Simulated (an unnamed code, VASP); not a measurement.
Two plane-wave programs on HgSe

```
CELL_PARAMETERS angstrom
0.00000 3.05122 3.09267
3.05122 0.00000 3.09267
3.05122 3.05122 0.00000
ATOMIC_POSITIONS crystal
Hg 0.00000 0.00000 0.00000
Se 0.25000 0.25000 0.25000
```

Change from the starting cell: biaxial_xy strain -1.3%.

Alike in both runs: task single point; functional HSE06; k mesh 6 × 6 × 6; occupations fermi-dirac, width 0.02 eV; no spin polarisation.

```csv
,VASP,unnamed code
version,VASP 6.6.1,unnamed code
potentials or method,"VASP PAW PBE potentials, release 64 (Hg, Se)","plane waves, PAW"
plane-wave cutoff (eV),400,420
valence electrons in the cell,18,36
```

The unnamed code gave:

| Property | Result |
| --- | --- |
| pressure (GPa) | 1.3 |
| traceless stress, the component that is largest in VASP (GPa) | -0.13 |

Question: Which values does VASP return?

Answer: Pressure (GPa): 1.4; traceless stress, the component that is largest in VASP (GPa): -0.13.

VASP's potentials hold 18 valence electrons a cell and the unnamed code's 36, so a difference there can come from the potentials and not from the codes. The unnamed code's warnings: filled band counts differ across k points, stress exchange threshold loose, stress scf threshold loose.

Spin-orbit coupling is off throughout.

Time and hardware:

|  | VASP | unnamed code |
| --- | --- | --- |
| wall time | not given | 89 s |
| run on | 1 core | 4 threads |
| processor | Intel Xeon 8259CL | Arm Neoverse N1 |
| launch command | `mpirun -np 1 vasp_std > vasp.out` | `dft run input.yaml --threads 4 --pin off --max-ram 3686MiB --backend cpu --events-out ev --progress --plain --runs-dir out` |

Each time is that of a single run on a shared host, so it is rough. A time includes anything else that the run computed. The unnamed code was a development build.
